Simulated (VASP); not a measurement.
# SrO (F-43m) in VASP: elastic constants with PBEsol

Aim: the elastic constants of SrO with PBEsol.

Everything below comes from runs of VASP 6.6.1. Logs are shortened: lines on timing, memory, paths and dates and some standing lists are left out, and cuts for length are marked.

## (1) The cell of the first run

The structure is cubic, space group F-43m (No. 216). Conventional cell: a = 5.447 Å, b = 5.447 Å, c = 5.447 Å, α = 90.00°, β = 90.00°, γ = 90.00°. Within 3.1 Å of Sr (site symmetry -43m) lie 4 O at 2.36 Å. O (site symmetry -43m) has 4 Sr at 2.36 Å within 3.1 Å.

## (2) Elastic constants, PBEsol

INCAR

```
ALGO = Normal ; EDIFF = 1E-8
ENCUT = 600 ; GGA = PS
IBRION = 6 ; ISIF = 3
ISMEAR = 0 ; LASPH = True
LCHARG = True ; LREAL = False
LWAVE = False ; NBANDS = 15
NELM = 60 ; NFREE = 2
NSW = 1 ; POTIM = 0.015
PREC = Accurate ; SIGMA = 0.01
```

KPOINTS

```
k-points
0
Gamma
  8 8 8
```

POSCAR

```
SrO
1.0
    0.0000000000      2.7236000000      2.7236000000
    2.7236000000      0.0000000000      2.7236000000
    2.7236000000      2.7236000000      0.0000000000
Sr O
1 1
Direct
    0.0000000000      0.0000000000      0.0000000000
    0.2500000000      0.2500000000      0.2500000000
```

Potentials or basis: VASP PAW PBE potentials, release 64 (Sr_sv, O).

The run is started by

```sh
cat potpaw_PBE.64/Sr_sv/POTCAR potpaw_PBE.64/O/POTCAR > POTCAR
mpirun -np 1 vasp_std > vasp.out
```

OUTCAR:

```text
EDIFF = 1E-8
   ENCUT = 600
   GGA = PS
   IBRION = 6
   ISIF = 3
   ISMEAR = 0
   LASPH = True
   LREAL = False
   NELM = 60
   NFREE = 2
   NSW = 1
   POTIM = 0.015
   PREC = Accurate

 ion  position               nearest neighbor table
   1  0.000  0.000  0.000-   2 2.36   2 2.36   2 2.36   2 2.36
   2  0.250  0.250  0.250-   1 2.36   1 2.36   1 2.36   1 2.36

  LATTYP: Found a face centered cubic cell.
 ALAT       =     5.4472000000

  Lattice vectors:

 A1 = (   0.0000000000,   2.7236000000,   2.7236000000)
 A2 = (   2.7236000000,   0.0000000000,   2.7236000000)
 A3 = (   2.7236000000,   2.7236000000,   0.0000000000)

Analysis of symmetry for initial positions (statically):
=====================================================================
 Subroutine PRICEL returns:
 Original cell was already a primitive cell.

 Routine SETGRP: Setting up the symmetry group for a
 face centered cubic supercell.

 Subroutine GETGRP returns: Found 24 space group operations
 (whereof 24 operations were pure point group operations)
 out of a pool of 48 trial point group operations.

The static configuration has the point symmetry T_d .

Analysis of symmetry for dynamics (positions and initial velocities):
=====================================================================
 Subroutine PRICEL returns:
 Original cell was already a primitive cell.

 Routine SETGRP: Setting up the symmetry group for a
 face centered cubic supercell.

 Subroutine GETGRP returns: Found 24 space group operations
 (whereof 24 operations were pure point group operations)
 out of a pool of 48 trial point group operations.

The dynamic configuration has the point symmetry T_d .

 Subroutine INISYM returns: Found 24 space group operations
[... 764 lines left out ...]
      4     -13.4668      2.00000
      5     -11.8903      2.00000
      6      -0.3522      2.00000
      7      -0.2580      2.00000
      8       0.1203      2.00000
      9       5.4026      0.00000
     10       6.7463      0.00000
     11       8.5124      0.00000
     12       9.8450      0.00000
     13      11.0227      0.00000
     14      11.9329      0.00000
     15      13.5389      0.00000

 [... further k-points ...]

------------------------ aborting loop because EDIFF is reached ----------------------------------------

  FORCE on cell =-STRESS in cart. coord.  units (eV):
  Direction    XX          YY          ZZ          XY          YZ          ZX
  --------------------------------------------------------------------------------------
  -------------------------------------------------------------------------------------
  Total        1.0733187      1.0757370      1.0757370      0.0000000      0.1105768      0.0000000
  in kB       42.5578148     42.6537014     42.6537014      0.0000000      4.3844455      0.0000000
  external PRESSURE =      42.6217392 kB  Pullay stress =       0.0000000 kB
[... 17 lines left out ...]
  FREE ENERGIE OF THE ION-ELECTRON SYSTEM (eV)
  ---------------------------------------------------
  free  energy   TOTEN  =       -12.2402771212 eV

  energy  without entropy=      -12.2402771212  energy(sigma->0) =      -12.24027712

 INTERNAL STRAIN TENSORS FROM STRAINED CELLS
 ============================================

 INTERNAL STRAIN TENSOR FOR ION    1 for displacements in x,y,z  (eV/Angst):
          X           Y           Z          XY          YZ          ZX
  --------------------------------------------------------------------------------
  x    -0.00000    -0.00000    -0.00000    -0.00000     7.37446    -0.00000
  y    -0.00000     0.00000    -0.00000    -0.00000     0.00000     7.37370
  z    -0.00000     0.00000     0.00000     7.37367     0.00000     0.00000

 INTERNAL STRAIN TENSORS FROM DISPLACED ATOMS
 ============================================

 INTERNAL STRAIN TENSOR FOR ION    1 for displacements in x,y,z  (eV/Angst):
          X           Y           Z          XY          YZ          ZX
  --------------------------------------------------------------------------------
  x    -0.00000    -0.00000    -0.00000     0.00000     7.37355     0.00000
  y     0.00000     0.00000     0.00000     0.00000     0.00000     7.37355
  z    -0.00000    -0.00000    -0.00000     7.37355     0.00000     0.00000

 INTERNAL STRAIN TENSOR FOR ION    2 for displacements in x,y,z  (eV/Angst):
          X           Y           Z          XY          YZ          ZX
  --------------------------------------------------------------------------------
  x    -0.00000     0.00000     0.00000     0.00000    -7.37202     0.00000
  y     0.00000     0.00000     0.00000     0.00000     0.00000    -7.37202
  z     0.00000     0.00000    -0.00000    -7.37202     0.00000     0.00000

 Eigenvectors and eigenvalues of the dynamical matrix
 ----------------------------------------------------

   1 f  =   10.955477 THz    68.835290 2PiTHz  365.435365 cm-1    45.308190 meV
             X         Y         Z           dx          dy          dz
      0.000000  0.000000  0.000000     0.000000    0.393148    0.000000
      1.361800  1.361800  1.361800     0.000000   -0.919475    0.000000
[... 21 lines left out ...]
   6 f/i=    0.002348 THz     0.014753 2PiTHz    0.078321 cm-1     0.009711 meV
             X         Y         Z           dx          dy          dz
      0.000000  0.000000  0.000000     0.000000   -0.919475    0.000000
      1.361800  1.361800  1.361800     0.000000   -0.393148    0.000000

--------------------------------------------------------------------------------------------------------

 ELASTIC MODULI CONTR FROM IONIC RELAXATION (kBar)
 Direction    XX          YY          ZZ          XY          YZ          ZX
 --------------------------------------------------------------------------------
 XX          -0.0000     -0.0000     -0.0000      0.0000      0.0000     -0.0000
 YY          -0.0000     -0.0000     -0.0000      0.0000      0.0000     -0.0000
 ZZ          -0.0000     -0.0000     -0.0000      0.0000      0.0000     -0.0000
 XY           0.0000      0.0000      0.0000   -324.2611      0.0000      0.0000
 YZ           0.0000      0.0000      0.0000      0.0000   -324.2611     -0.0000
 ZX          -0.0000     -0.0000     -0.0000      0.0000     -0.0000   -324.2611
 --------------------------------------------------------------------------------

 TOTAL ELASTIC MODULI (kBar)
 Direction    XX          YY          ZZ          XY          YZ          ZX
 --------------------------------------------------------------------------------
 XX         813.4078    773.7813    773.7813      0.0000     -0.0000     -0.0000
 YY         773.7813    813.4078    773.7813      0.0000      0.0000     -0.0000
 ZZ         773.7813    773.7813    813.4078      0.0000      0.0000     -0.0000
 XY           0.0000      0.0000      0.0000    224.0126      0.0000      0.0000
 YZ          -0.0000      0.0000      0.0000      0.0000    224.0126     -0.0000
 ZX          -0.0000     -0.0000     -0.0000      0.0000     -0.0000    224.0126
 --------------------------------------------------------------------------------
```

It took 18 min on 1 thread of Intel Xeon 8259CL, shared host; peak memory 0.34 GiB.

Results:

* Elastic constants C11, C12, C44: 86, 82, 22 GPa
* Voigt bulk modulus: 83 GPa
* Highest phonon frequency at Γ, LO-TO splitting left out: 365 cm⁻¹

Phonon frequencies in cm⁻¹ (negative: imaginary):
```tsv
q point	frequencies
(0.000, 0.000, 0.000)	0 0 0 365 365 365
```

Elastic tensor in Voigt notation (GPa, in the Cartesian axes of the cell as first typed):
```
86 82 82  0  0  0
82 86 82  0  0  0
82 82 86  0  0  0
 0  0  0 22  0  0
 0  0  0  0 22  0
 0  0  0  0  0 22
```

Clamped-ion elastic tensor (GPa):
```
86 82 82  0  0  0
82 86 82  0  0  0
82 82 86  0  0  0
 0  0  0 55  0  0
 0  0  0  0 55  0
 0  0  0  0  0 55
```

On the elastic constants: the cell is under a pressure of 4.3 GPa, the mean of the first three numbers on OUTCAR's first "in kB" line. That line isn't among those quoted here. With IBRION = 6, VASP's tables follow a convention in which the nine constants of the upper-left block (C11, C12, …, C33) lack the cell's pressure, while stability, moduli and sound speeds follow from the slopes of stress against strain, which include it. So 4.3 GPa was added to those nine, and the others, such as C44, are unchanged. That makes C11 86 GPa in place of 81, and the Voigt bulk modulus 83 GPa in place of 79. The table in the OUTCAR excerpt is as VASP printed it.

Caveat: the cell is under stress, which shifts elastic constants; the PAW data sets were made with another functional, which shifts forces and pressure a little.
